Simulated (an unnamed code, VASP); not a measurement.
# One calculation of AgCl, two programs

```xyz
2
Lattice="2.1400 1.2355 3.5061 -2.1400 1.2355 3.5061 0.0000 -2.4710 3.5061" Properties=species:S:1:pos:R:3 pbc="T T T"
Ag    0.0000    0.0000    2.6186
Cl    0.0000    0.0000   -0.0021
```

Alike in both runs: task relaxation of cell and atoms; functional PBE; k mesh 12 × 12 × 12; occupations gaussian, width 0.02 eV; no spin polarisation.

|  | VASP | unnamed code |
| --- | --- | --- |
| version | VASP 6.6.1 | unnamed code |
| potentials or method | VASP PAW PBE potentials, release 64 (Ag, Cl) | scalar-relativistic, plane waves, PAW |
| plane-wave cutoff (eV) | 600 | 420 |
| valence electrons in the cell | 18 | 26 |

```tsv
	VASP	unnamed code	unnamed code less VASP
gap on the k mesh at the Fermi level, each at its own relaxed structure (eV)	1.28	1.29	+0.005
relaxed volume (Å³/atom)	27.71	27.81	+0.103
relaxed length of the cell vector where the two differ most in proportion (Å)	4.284	4.289	+0.0057
```

VASP's potentials hold 18 valence electrons a cell and the unnamed code's 26, so a difference there can come from the potentials and not from the codes.

Time and hardware:

|  | VASP | unnamed code |
| --- | --- | --- |
| wall time | not given | 39 s |
| run on | 1 core | 1 thread |
| processor | Intel Xeon Platinum 8488C (Sapphire Rapids) | Arm Neoverse V1 |
| launch command | `mpirun -np 1 vasp_std > vasp.out` | `dft run input.yaml --threads 1 --pin off --max-ram 2048MiB --backend cpu --events-out ev --progress --plain --runs-dir out` |

Each run was timed once on a host shared with other jobs, which can slow it. The unnamed code's time covers its whole relaxation, of 2 steps. The unnamed code was a development build. These times show the scale of the cost.
